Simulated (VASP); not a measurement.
Here is a VASP 6.6.1 calculation.

Contents of INCAR:

```
PREC = Accurate
ENCUT = 520
EDIFF = 1E-6
ISMEAR = -1
SIGMA = 0.1
LREAL = False
LASPH = True
NELM = 60
ALGO = Normal
ISIF = 2
LWAVE = False
LCHARG = False
GGA = PE
NBANDS = 20
```

The input KPOINTS:

```
Automatic mesh
0
Gamma
  11 11 15
```

The input POSCAR:

```
Co
1.0
    3.8567457553      0.0000000000      0.0000000000
   -1.9283728777      3.3400398000      0.0000000000
    0.0000000000      0.0000000000      2.3640229187
Co
3
Direct
    0.0000000000      0.0000000000      0.0000000000
    0.3333333333      0.6666666667      0.5000000000
    0.6666666667      0.3333333333      0.5000000000
```

Potentials or basis: VASP PAW PBE potentials, release 64 (Co).

Launch:

```bash
$ cat potpaw_PBE.64/Co/POTCAR > POTCAR
$ mpirun -np 1 vasp_std > vasp.out
```

Question: Predict the band gap on the k mesh.

Answer: Zero (an odd number of electrons rules out a gap without spin polarisation).

Question: Estimate the pressure.

Answer: 9.7 GPa.

Stress tensor (GPa, compression positive):
```
9.79 0.00 0.00
0.00 9.79 0.00
0.00 0.00 9.47
```

Caveat: the cell stands under pressure; the run has no spin polarisation. Spin polarisation is off, so any magnetic state and its effect on volume and gap are missing.

The PBE single point behind this (3 atoms in its input) took 1.8 min on one MPI rank of AMD EPYC 7R43 (Zen 3). The host was shared with other jobs.
